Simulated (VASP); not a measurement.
SnO2, 3 atoms in the cell. Symmetry: R-3m, No. 166, trigonal system. Conventional cell: a = 3.234 Å, b = 3.234 Å, c = 14.402 Å, α = 90.00°, β = 90.00°, γ = 120.00°. Within 2.8 Å of Sn (site symmetry -3m) lie 6 O at 2.13 Å. Within 2.8 Å of O (site symmetry 3m) lie 3 Sn at 2.13 Å and 3 O at 2.76 Å. 

- Program: VASP 6.6.1
- Task: single point
- Functional: r2SCAN
- Potentials or basis: VASP PAW PBE potentials, release 64 (Sn_d, O)
- Cutoff: 520 eV
- k mesh: 8 × 8 × 8
- Occupations: gaussian, width 0.01 eV
- Spin: no spin polarisation
- Dipole correction: no
- Further INCAR settings: ALGO = Normal; EDIFF = 1e-06; NBANDS = 20

Potentials or basis: VASP PAW PBE potentials, release 64 (Sn_d, O).

The run is started by

```sh
$ cat potpaw_PBE.64/Sn_d/POTCAR potpaw_PBE.64/O/POTCAR > POTCAR
$ cp INCAR.step1 INCAR
$ mpirun -np 1 vasp_std > vasp.out
$ cp INCAR.step2 INCAR
$ mpirun -np 1 vasp_std > vasp.out
```

Hardware: 1 thread of Intel(R) Xeon(R) Platinum 8559C (Emerald Rapids), with other jobs on the host.

Task: How long does it take, and how much memory?

Result: Run time: 6.8 min on 1 thread of Intel(R) Xeon(R) Platinum 8559C (Emerald Rapids), on a shared host, peak memory 0.28 GiB. Counts: k points 65.
